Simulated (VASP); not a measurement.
# WS2: single point with PBEsol+D3(BJ)

WS2, a slab with vacuum:

```xyz
3
Lattice="3.1835 0.0000 0.0000 -1.5918 2.7570 0.0000 0.0000 0.0000 16.9506" Properties=species:S:1:pos:R:3 pbc="T T T"
W     0.0000    1.8380    0.0000
S     1.5918    1.0190   15.3911
S     1.5918    0.9190    1.5595
```

This cell differs from its parent crystal: atom 2 (S) moved by (+0.000, +0.100) A along x and y.

- Program: VASP 6.6.1
- Task: single point
- Functional: PBEsol
- Dispersion: D3(BJ)
- Potentials or basis: VASP PAW PBE potentials, release 64 (W_sv, S)
- Cutoff: 520 eV
- k mesh: 12 × 12 × 2
- Occupations: gaussian, width 0.05 eV
- Spin: no spin polarisation

| Item | Value |
| --- | --- |
| Largest force | 1.011 eV/Å |
| Band gap on the k mesh | 1.78 eV |
| Dispersion energy per atom | -0.244 eV |

Forces in eV/Å, atoms in the order of the input:
```
W    0.000  1.005  0.109
S    0.000 -0.958  0.040
S    0.000 -0.047 -0.150
```

Levels at points of the mesh, in eV from the valence-band top:
| k point | band 9 | band 10 | band 11 | band 12 | band 13 | band 14 | band 15 | band 16 | band 17 | band 18 |
| --- | --- | --- | --- | --- | --- | --- | --- | --- | --- | --- |
| (0.00, 0.00, 0.00) | -2.84 | -2.06 | -1.88 | -1.40 | -0.01 | 2.57 | 2.93 | 3.21 | 3.21 | 5.02 |
| (0.50, 0.00, 0.00) | -4.42 | -3.39 | -2.15 | -1.33 | -0.89 | 2.80 | 3.30 | 4.03 | 4.79 | 5.13 |
| (0.00, 0.50, 0.00) | -4.51 | -3.55 | -2.02 | -1.30 | -0.81 | 2.87 | 3.29 | 3.88 | 4.83 | 5.05 |
| (0.00, 0.00, 0.50) | -2.84 | -2.06 | -1.88 | -1.40 | -0.01 | 2.57 | 2.93 | 3.21 | 3.21 | 5.06 |
| (0.50, 0.00, 0.50) | -4.42 | -3.39 | -2.15 | -1.33 | -0.89 | 2.80 | 3.30 | 4.03 | 4.79 | 5.13 |
| (0.00, 0.50, 0.50) | -4.51 | -3.55 | -2.02 | -1.30 | -0.81 | 2.87 | 3.29 | 3.88 | 4.83 | 5.05 |

Wall time 4 min on 1 thread of Intel(R) Xeon(R) Platinum 8259CL CPU @ 2.50GHz (Skylake/Cascade Lake), with other jobs on the host, peak memory 0.41 GiB.

Caveat: the cell differs from its parent crystal (atom 2 (S) moved by (+0.000, +0.100) A along x and y); there is no dipole correction, which matters where the two faces differ; the PAW data sets were made with another functional, which shifts forces and pressure a little; spin-orbit coupling is left out, which moves the levels of the heavy elements.
